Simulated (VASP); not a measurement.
Set up this calculation in VASP 6.6.1, as the native input.

```yaml
Task: single point
Functional: PBE
Potentials_or_basis: VASP PAW PBE potentials, release 64 (Ga_d, As)
Cutoff: 500 eV
k_mesh: 10 × 6 × 10
Occupations: gaussian, width 0.01 eV
Spin: no spin polarisation
Dipole_correction: no
Further_INCAR_settings: ALGO = Normal; EDIFF = 1e-06; NBANDS = 26
```

The structure of GaAs lies in POSCAR:

```
GaAs
1.0
    4.0624201380      0.0000000000      0.0000000000
    0.0000000000      5.7451296552      0.0000000000
    0.0000000000      0.0000000000      4.0624201380
Ga As
2 2
Direct
    0.0000000000      0.0000000000      0.0000000000
    0.5000000000      0.5000000000      0.5000000000
    0.0000000000      0.2500000000      0.5000000000
    0.5000000000      0.7500000000      0.0000000000
```

One way to write it, as run:

INCAR

```
SYSTEM = GaAs
PREC = Accurate
ENCUT = 500
EDIFF = 1E-6
ISMEAR = 0
SIGMA = 0.01
LREAL = .False.
LASPH = .True.
NELM = 120
ALGO = Normal
ISIF = 2
LWAVE = .False.
LCHARG = .True.
GGA = PE
LELF = .True.
LVHAR = .True.
NBANDS = 26
GGA_COMPAT = .False.
```

KPOINTS

```
Automatic mesh
0
Gamma
  10 6 10
  0 0 0
```

Potentials or basis: VASP PAW PBE potentials, release 64 (Ga_d, As).

The run is started by

```bash
$ cat potpaw_PBE.64/Ga_d/POTCAR potpaw_PBE.64/As/POTCAR > POTCAR
$ mpirun -np 1 vasp_std > vasp.out
```

It gave:

| Quantity | Value |
| --- | --- |
| Pressure | 0.2 GPa |
| Band gap on the k mesh | 0.16 eV |

Caveat: semilocal functionals underestimate gaps, and a narrow one can read as zero.

Wall time 2.4 min on 1 thread of Intel(R) Xeon(R) Processor (Emerald Rapids), on a shared host, peak memory 0.3 GiB.
